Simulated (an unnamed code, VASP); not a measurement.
One calculation of Al3CrN4, two programs

```
CELL_PARAMETERS angstrom
4.10513 0.00000 0.00000
0.00000 4.10513 0.00000
0.00000 0.00000 4.10513
ATOMIC_POSITIONS crystal
Al 0.50000 0.00000 0.50000
Al 0.00000 0.50000 0.50000
Al 0.50000 0.50000 0.00000
Cr 0.00000 0.00000 0.00000
N 0.50000 0.50000 0.50000
N 0.00000 0.50000 0.00000
N 0.50000 0.00000 0.00000
N 0.00000 0.00000 0.50000
```

Alike in both runs: functional PBE; k mesh 4 × 4 × 4; occupations gaussian, width 0.1 eV; collinear spin.

The unnamed code relaxed the structure, and its values are those at the end. VASP's run is a single point on that final structure, the one shown.

|  | VASP | unnamed code |
| --- | --- | --- |
| version | VASP 6.6.1 | unnamed code |
| potentials or method | VASP PAW PBE potentials, release 64 (Al, Cr_pv, N) | scalar-relativistic, plane waves, PAW |
| plane-wave cutoff (eV) | 600 | 420 |
| valence electrons in the cell | 41 | 43 |

```tsv
	VASP	unnamed code	unnamed code less VASP
gap on the k mesh at the Fermi level (eV)	0.16	0.16	-0.003
least direct gap on the mesh (eV)	0.83	0.84	+0.015
pressure (GPa)	-0.3	0.0	+0.27
net moment per atom (μB)	0.37	0.37	0.000
size of the moment on the site where the two differ most (μB)	2.66	2.31	-0.353
```

Site moments also hang on the region over which each program counts them. VASP's potentials hold 41 valence electrons a cell and the unnamed code's 43, so a difference there can come from the potentials and not from the codes.

Run times:

|  | unnamed code | VASP |
| --- | --- | --- |
| wall time | 36 s | not given |
| run on | 1 thread | 1 core |
| processor | Intel Xeon Platinum 8259CL (Skylake/Cascade Lake) | virtual AMD Turin |
| launch command | `dft run input.yaml --threads 1 --pin off --max-ram 2560MiB --backend cpu --events-out ev --progress --plain --runs-dir out` | `mpirun -np 1 vasp_std > vasp.out` |

Each run was timed once on a shared host, so it is rough. The unnamed code's time covers its whole relaxation, of 8 steps. The unnamed code was a development build.
